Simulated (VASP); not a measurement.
# K15LiCl16 (a cell with a defect) in VASP: single point with PBE

Aim: the single point of K15LiCl16 (a cell with a defect) with PBE.

All numbers are computed with VASP 6.6.1; they aren't measurements. Logs are shortened: lines on timing, memory, paths and dates and some standing lists are left out, and cuts for length are marked.

## (1) The cell of the first run

The cell holds a defect, 32 atoms: a = 10.859 Å, b = 10.859 Å, c = 10.859 Å, α = 60.00°, β = 60.00°, γ = 60.00°.

## (2) Single point, PBE

INCAR

```
SYSTEM = K15LiCl16
ALGO = Normal ; EDIFF = 1E-6
ENCUT = 520 ; GGA = PE
ISIF = 2 ; ISMEAR = -1
LASPH = .True. ; LCHARG = .False.
LREAL = Auto ; LWAVE = .False.
NBANDS = 147 ; NELM = 100
PREC = Accurate ; SIGMA = 0.01
```

KPOINTS

```
k-points
0
Gamma
  2 2 2
  0 0 0
```

POSCAR

```
K15LiCl16
1.0
    0.0000000000      7.6783920000      7.6783920000
    7.6783920000      0.0000000000      7.6783920000
    7.6783920000      7.6783920000      0.0000000000
Li K Cl
1 15 16
Direct
    0.0000000000      0.0000000000      0.0000000000
    0.5000000000      0.0000000000      0.0000000000
    0.0000000000      0.5000000000      0.0000000000
    0.0000000000      0.0000000000      0.5000000000
    0.2500000000      0.2500000000      0.2500000000
    0.5000000000      0.5000000000      0.0000000000
    0.5000000000      0.0000000000      0.5000000000
    0.7540799473      0.2459200527      0.2459200527
    0.0000000000      0.5000000000      0.5000000000
    0.2459200527      0.7540799473      0.2459200527
    0.2459200527      0.2459200527      0.7540799473
    0.5000000000      0.5000000000      0.5000000000
    0.7540799473      0.7540799473      0.2459200527
    0.7540799473      0.2459200527      0.7540799473
    0.2459200527      0.7540799473      0.7540799473
    0.7500000000      0.7500000000      0.7500000000
    0.1211636326      0.1211636326      0.1211636326
    0.6365091021      0.1211636326      0.1211636326
    0.1211636326      0.6365091021      0.1211636326
    0.1211636326      0.1211636326      0.6365091021
    0.3739062770      0.3739062770      0.3739062770
    0.6260937230      0.6260937230      0.1217188309
    0.6260937230      0.1217188309      0.6260937230
    0.8782811691      0.3739062770      0.3739062770
    0.1217188309      0.6260937230      0.6260937230
    0.3739062770      0.8782811691      0.3739062770
    0.3739062770      0.3739062770      0.8782811691
    0.6260937230      0.6260937230      0.6260937230
    0.8788363674      0.8788363674      0.3634908979
    0.8788363674      0.3634908979      0.8788363674
    0.3634908979      0.8788363674      0.8788363674
    0.8788363674      0.8788363674      0.8788363674
```

Potentials or basis: VASP PAW PBE potentials, release 64 (Li_sv, K_sv, Cl).

Launch:

```bash
$ cat potpaw_PBE.64/Li_sv/POTCAR potpaw_PBE.64/K_sv/POTCAR potpaw_PBE.64/Cl/POTCAR > POTCAR
$ mpirun -np 1 vasp_std > vasp.out
```

OUTCAR:

```text
SYSTEM = K15LiCl16
   EDIFF = 1E-6
   ENCUT = 520
   GGA = PE
   ISIF = 2
   ISMEAR = -1
   LASPH = .True.
   LREAL = Auto
   NELM = 100
   PREC = Accurate

 ion  position               nearest neighbor table
   1  0.000  0.000  0.000-
   2  0.500  0.000  0.000-
   3  0.000  0.500  0.000-
   4  0.000  0.000  0.500-
   5  0.250  0.250  0.250-
   6  0.500  0.500  0.000-
[... 24 lines left out ...]
  31  0.363  0.879  0.879-
  32  0.879  0.879  0.879-

  LATTYP: Found a face centered cubic cell.
 ALAT       =    15.3567840000

  Lattice vectors:

 A1 = (   0.0000000000,   7.6783920000,   7.6783920000)
 A2 = (   7.6783920000,   0.0000000000,   7.6783920000)
 A3 = (   7.6783920000,   7.6783920000,   0.0000000000)

Analysis of symmetry for initial positions (statically):
=====================================================================
 Subroutine PRICEL returns:
 Original cell was already a primitive cell.

 Routine SETGRP: Setting up the symmetry group for a
 face centered cubic supercell.

 Subroutine GETGRP returns: Found 48 space group operations
 (whereof 48 operations were pure point group operations)
 out of a pool of 48 trial point group operations.

The static configuration has the point symmetry O_h .

Analysis of symmetry for dynamics (positions and initial velocities):
=====================================================================
 Subroutine PRICEL returns:
 Original cell was already a primitive cell.

 Routine SETGRP: Setting up the symmetry group for a
 face centered cubic supercell.

 Subroutine GETGRP returns: Found 48 space group operations
 (whereof 48 operations were pure point group operations)
 out of a pool of 48 trial point group operations.

The dynamic configuration has the point symmetry O_h .

 Subroutine INISYM returns: Found 48 space group operations
 (whereof 48 operations are pure point group operations),
 and found     1 'primitive' translations

----------------------------------------------------------------------------------------

                                     Primitive cell

  volume of cell :     905.4007

  direct lattice vectors                    reciprocal lattice vectors
     0.000000000  7.678392000  7.678392000    -0.065117801  0.065117801  0.065117801
     7.678392000  0.000000000  7.678392000     0.065117801 -0.065117801  0.065117801
     7.678392000  7.678392000  0.000000000     0.065117801  0.065117801 -0.065117801

  length of vectors
    10.858886104 10.858886104 10.858886104     0.112787339  0.112787339  0.112787339

  position of ions in fractional coordinates (direct lattice)
     0.000000000  0.000000000  0.000000000
     0.500000000  0.000000000  0.000000000
     0.000000000  0.500000000  0.000000000
     0.000000000  0.000000000  0.500000000
     0.250000000  0.250000000  0.250000000
     0.500000000  0.500000000  0.000000000
[... 24 lines left out ...]
     0.363490898  0.878836367  0.878836367
     0.878836367  0.878836367  0.878836367

  ion indices of the primitive-cell ions
   primitive index   ion index
                 1           1
                 2           2
                 3           3
                 4           4
                 5           5
                 6           6
[... 24 lines left out ...]
                31          31
                32          32

----------------------------------------------------------------------------------------

 KPOINTS: k-points

Automatic generation of k-mesh.
 Grid dimensions read from file:
 generate k-points for:    2    2    2

 Generating k-lattice:

  Cartesian coordinates                     Fractional coordinates (reciprocal lattice)
    -0.032558900  0.032558900  0.032558900     0.500000000  0.000000000  0.000000000
     0.032558900 -0.032558900  0.032558900     0.000000000  0.500000000  0.000000000
     0.032558900  0.032558900 -0.032558900     0.000000000  0.000000000  0.500000000

  Length of vectors
     0.056393670  0.056393670  0.056393670

  Shift w.r.t. Gamma in fractional coordinates (k-lattice)
     0.000000000  0.000000000  0.000000000

 Subroutine IBZKPT returns following result:
 ===========================================

 Found      3 irreducible k-points:

 Following reciprocal coordinates:
            Coordinates               Weight
  0.000000  0.000000  0.000000      1.000000
  0.500000  0.000000  0.000000      4.000000
  0.500000  0.500000  0.000000      3.000000
   k-points           NKPTS =      3   k-points in BZ     NKDIM =      3   number of bands    NBANDS=    147
   number of dos      NEDOS =    301   number of ions     NIONS =     32
   total plane-waves  NPLWV = 592704
   dimension x,y,z NGX =    84 NGY =   84 NGZ =   84
   dimension x,y,z NGXF=   168 NGYF=  168 NGZF=  168
   ions per type =               1  15  16
   NGX,Y,Z   is equivalent  to a cutoff of  12.86, 12.86, 12.86 a.u.
   NGXF,Y,Z  is equivalent  to a cutoff of  25.72, 25.72, 25.72 a.u.
 SYSTEM =  K15LiCl16
   PREC   = accura    normal or accurate (medium, high low for compatibility)
   ISTART =      0    job   : 0-new  1-cont  2-samecut
   ICHARG =      2    charge: 1-file 2-atom 10-const
   ISPIN  =      1    spin polarized calculation?
   LNONCOLLINEAR =      F non collinear calculations
   LSORBIT =      F    spin-orbit coupling
   LASPH  =      T    aspherical Exc in radial PAW
   ENCUT  =  520.0 eV  38.22 Ry    6.18 a.u.  20.19 20.19 20.19*2*pi/ulx,y,z
   NELM   =    100;   NELMIN=  2; NELMDL= -5     # of ELM steps
   EDIFF  = 0.1E-05   stopping-criterion for ELM
   LREAL  =      T    real-space projection
   EDIFFG = 0.1E-04   stopping-criterion for IOM
   NSW    =      0    number of steps for IOM
   IBRION =     -1    ionic relax: 0-MD 1-quasi-New 2-CG
   NFREE  =      0    steps in history (QN), initial steepest desc. (CG)
   ISIF   =      2    stress and relaxation
   ISYM   =      2    0-nonsym 1-usesym 2-fastsym
   POTIM  = 0.5000    time-step for ionic-motion
   TEBEG  =    0.0;   TEEND  =   0.0 temperature during run
   PSTRESS=    0.0 pullay stress
   NELECT =     250.0000    total number of electrons
   NUPDOWN=      -1.0000    fix difference up-down
   EMIN   =  10.00;   EMAX   =-10.00  energy-range for DOS
   EFERMI =   0.00;   METHOD = LEGACY
   ISMEAR =    -1;   SIGMA  =   0.01  broadening in eV -4-tet -1-fermi 0-gaus
   EFERMI_NEDOS =   21; number of points for ismear=-14 and -15
   IALGO  =     38    algorithm
   IMIX   =      4    mixing-type and parameters
     AMIX     =   0.40;   BMIX     =  1.00
     AMIX_MAG =   1.60;   BMIX_MAG =  1.00
  volume/ion in A,a.u.               =      28.29       190.94
  Fermi-wavevector in a.u.,A,eV,Ry     =   1.066043  2.014528 15.462297  1.136447
  Thomas-Fermi vector in A             =   2.201614
   LORBIT       =      0    0 simple, 1 ext, 2 COOP (PROOUT), +10 PAW based schemes
   GGA     = PE    functional components
   LHFCALC =     F    Hartree Fock is set to
   AEXX    =    0.0000 exact exchange contribution
   IVDW    =     0    specifies the selected vdW correction
   LEPSILON=     F    determine dielectric tensor
   LRPA    =     F    only Hartree local field effects (RPA)
 non-spin polarized calculation
  energy-cutoff  :      520.00
  volume of cell :      905.40
 maximum number of plane-waves:     24404
 NGX is ok and might be reduce to    84

 number of electron     250.0000000 magnetization

 Free energy of the ion-electron system (eV)
  ---------------------------------------------------
  ext. energy  EPLUGINS =         0.00000000
  ---------------------------------------------------
  free energy    TOTEN  =      -106.21245462 eV

  energy without entropy =     -106.21245462  energy(sigma->0) =     -106.21245462

 E-fermi :  -0.5837     XC(G=0):  -7.9904

 val. band max:       -0.8533638912   @ k =   0.0000   0.0000   0.0000
 cond. band min:       3.7346433448   @ k =   0.0000   0.0000   0.0000
 fundamental gap:      4.5880072359
 Fermi energy:        -0.5836750733

 k-point     1 :       0.0000    0.0000    0.0000
  band No.  band energies     occupation
      1     -46.7318      2.00000
      2     -29.0592      2.00000
      3     -29.0569      2.00000
      4     -28.9846      2.00000
      5     -28.9568      2.00000
      6     -28.9567      2.00000
[... 129 lines left out ...]
    136       6.4282      0.00000
    137       6.4282      0.00000

 k-point     2 :       0.5000    0.0000    0.0000
  band No.  band energies     occupation
      1     -46.7318      2.00000
      2     -29.0580      2.00000
      3     -29.0580      2.00000
      4     -28.9846      2.00000
      5     -28.9567      2.00000
      6     -28.9566      2.00000
[... 129 lines left out ...]
    136       6.1591      0.00000
    137       6.2021      0.00000

 k-point     3 :       0.5000    0.5000    0.0000
  band No.  band energies     occupation
      1     -46.7318      2.00000
      2     -29.0584      2.00000
      3     -29.0577      2.00000
      4     -28.9846      2.00000
      5     -28.9575      2.00000
      6     -28.9570      2.00000
[... 129 lines left out ...]
    136       6.1390      0.00000
    137       6.1763      0.00000
 [bands above 137 left out]

------------------------ aborting loop because EDIFF is reached ----------------------------------------

  FORCE on cell =-STRESS in cart. coord.  units (eV):
  Direction    XX          YY          ZZ          XY          YZ          ZX
  --------------------------------------------------------------------------------------
  -------------------------------------------------------------------------------------
  Total       -2.3859728     -2.3859728     -2.3859728     -0.0000000      0.0000000     -0.0000000
  in kB       -4.2221654     -4.2221654     -4.2221654     -0.0000000      0.0000000     -0.0000000
  external PRESSURE =      -4.2221654 kB  Pullay stress =       0.0000000 kB

 VOLUME and BASIS-vectors are now :
 -----------------------------------------------------------------------------
  energy-cutoff  :      520.00
  volume of cell :      905.40
      direct lattice vectors                 reciprocal lattice vectors
     0.000000000  7.678392000  7.678392000    -0.065117801  0.065117801  0.065117801
     7.678392000  0.000000000  7.678392000     0.065117801 -0.065117801  0.065117801
     7.678392000  7.678392000  0.000000000     0.065117801  0.065117801 -0.065117801

 POSITION                                       TOTAL-FORCE (eV/Angst)
 -----------------------------------------------------------------------------------
      0.00000      0.00000      0.00000         0.000000     -0.000000     -0.000000
      0.00000      3.83920      3.83920         0.000000     -0.000000     -0.000000
      3.83920      0.00000      3.83920         0.000000     -0.000000     -0.000000
      3.83920      3.83920      0.00000         0.000000     -0.000000     -0.000000
      3.83920      3.83920      3.83920         0.000000     -0.000000     -0.000000
      3.83920      3.83920      7.67839         0.000000     -0.000000     -0.000000
[... 24 lines left out ...]
     13.49610      9.53908      9.53908        -0.001652      0.001652      0.001652
     13.49610     13.49610     13.49610        -0.001652     -0.001652     -0.001652
 -----------------------------------------------------------------------------------
    total drift:                                0.000000      0.000000      0.000000

  FREE ENERGIE OF THE ION-ELECTRON SYSTEM (eV)
  ---------------------------------------------------
  free  energy   TOTEN  =      -106.2124546160 eV

  energy  without entropy=     -106.2124546160  energy(sigma->0) =     -106.21245462
```

It took 16 min on 1 thread of Intel Xeon Platinum 8488C (Sapphire Rapids), shared host; peak memory 1.2 GiB.

Results:

```yaml
Free_energy: -106.2125 eV
Largest_force: 0.011 eV/Å
Band_gap_on_the_k_mesh: 4.59 eV
```

Forces on the atoms (eV/Å):
```
Li   0.000  0.000  0.000
K    0.000  0.000  0.000
K    0.000  0.000  0.000
K    0.000  0.000  0.000
K    0.000  0.000  0.000
K    0.000  0.000  0.000
K    0.000  0.000  0.000
K   -0.004  0.000  0.000
K    0.000  0.000  0.000
K    0.000 -0.004  0.000
K    0.000  0.000 -0.004
K    0.000  0.000  0.000
K    0.000  0.000  0.004
K    0.000  0.004  0.000
K    0.004  0.000  0.000
K    0.000  0.000  0.000
Cl   0.002  0.002  0.002
Cl   0.002 -0.002 -0.002
Cl  -0.002  0.002 -0.002
Cl  -0.002 -0.002  0.002
Cl  -0.006 -0.006 -0.006
Cl  -0.006 -0.006  0.006
Cl  -0.006  0.006 -0.006
Cl  -0.006  0.006  0.006
Cl   0.006 -0.006 -0.006
Cl   0.006 -0.006  0.006
Cl   0.006  0.006 -0.006
Cl   0.006  0.006  0.006
Cl   0.002  0.002 -0.002
Cl   0.002 -0.002  0.002
Cl  -0.002  0.002  0.002
Cl  -0.002 -0.002 -0.002
```

Caveat: the cutoff is under 1.25 times the usual one of these potentials, so pressure, stress and relaxed cells hold a basis-set (Pulay) error.
